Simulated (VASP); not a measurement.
Here is a VASP 6.6.1 calculation.

The input INCAR:

```
ALGO = Normal
EDIFF = 1E-7
EDIFFG = -0.01
ENCUT = 600
GGA = PE
GGA_COMPAT = F
IBRION = 2
ISIF = 3
ISMEAR = 0
LASPH = T
LCHARG = F
LMAXMIX = 6
LREAL = F
LWAVE = F
NELM = 200
NELMIN = 4
NSW = 100
PREC = Accurate
SIGMA = 0.1
```

KPOINTS

```
k-points
0
Gamma
  6 6 12
```

File POSCAR:

```
HoGeF4
1.0
    3.8137633312     -5.3887124192      0.0000000000
    3.8137633312      5.3887124192      0.0000000000
    0.0000000000      0.0000000000      3.4452658671
Ho Ge F
1 1 4
Direct
    0.5000000000      0.5000000000      0.5000000000
    0.0000000000      0.0000000000      0.0000000000
    0.2149635527      0.2149635527      0.5000000000
    0.7850364473      0.7850364473      0.5000000000
    0.6227029119      0.3772970881      0.0000000000
    0.3772970881      0.6227029119      0.0000000000
```

Potentials or basis: VASP PAW PBE potentials, release 64 (Ho_3, Ge_d, F), 4f in core.

Run with:

```console
$ cat potpaw_PBE.64/Ho_3/POTCAR potpaw_PBE.64/Ge_d/POTCAR potpaw_PBE.64/F/POTCAR > POTCAR
$ mpirun -np 1 vasp_std > vasp.out
```

Task: What does it give for the band gap on the k mesh?

Result: Zero (an odd number of electrons rules out a gap without spin polarisation).

Task: Estimate the relaxed volume.

Result: 22.76 Å³/atom.

Task: Predict the relaxed cell.

Result: a = 6.424 Å, b = 6.424 Å, c = 3.467 Å, α = 90.00°, β = 90.00°, γ = 107.33°.

Forces in eV/Å, atoms in the order of the input:
```
Ho   0.000  0.000  0.000
Ge   0.000  0.000  0.000
F    0.010  0.000  0.000
F   -0.010  0.000  0.000
F    0.000  0.008  0.000
F    0.000 -0.008  0.000
```

Caveat: spin-orbit coupling is left out, which moves the levels of the heavy elements; the 4f electrons are frozen in the core, so they carry no moment and show no levels; an odd number of electrons without spin polarisation forces a metal; a magnetic or distorted state may lie lower; the run has no spin polarisation. With open d or f shells a metallic result of PBE can be an artefact of self-interaction; +U or a hybrid may open a gap.

The PBE cell relaxation behind this (6 atoms in its input) took 1.7 h (wall time) on one MPI rank of Intel Xeon Platinum 8488C (Sapphire Rapids). The host was shared with other jobs, which can slow a run.
